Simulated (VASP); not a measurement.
Bi2Se3, 5 atoms in the cell. It takes space group R-3m (No. 166, trigonal). The conventional cell has a = 4.180 Å, b = 4.180 Å, c = 28.888 Å, α = 90.00°, β = 90.00°, γ = 120.00°. Within 3.8 Å of Bi (site symmetry 3m) lie 6 Se at 2.88 to 3.10 Å. Se (site symmetry -3m) has 6 Bi at 3.10 Å and 12 Se at 4.18 to 4.26 Å within 4.3 Å. Within 3.8 Å of Se (site symmetry 3m) lie 3 Bi at 2.88 Å and 3 Se at 3.55 Å. 

- Program: VASP 6.6.1
- Task: single point
- Functional: PBEsol
- Potentials or basis: VASP PAW PBE potentials, release 64 (Bi_d, Se)
- Cutoff: 520 eV
- k mesh: 6 × 6 × 6
- Occupations: gaussian, width 0.01 eV
- Spin: no spin polarisation
- Dipole correction: no
- Further INCAR settings: ALGO = Normal; EDIFF = 1e-06; NBANDS = 32

Potentials or basis: VASP PAW PBE potentials, release 64 (Bi_d, Se).

The run is started by

```sh
$ cat potpaw_PBE.64/Bi_d/POTCAR potpaw_PBE.64/Se/POTCAR > POTCAR
$ mpirun -np 1 vasp_std > vasp.out
```

Hardware: 1 thread of Intel Xeon 8259CL, on a shared host.

Question: Estimate the wall time of this run.

Answer: It took 25 min on 1 thread of Intel Xeon 8259CL, with other jobs on the host, peak memory 0.95 GiB. Counts: scf iterations 13, k points 32.
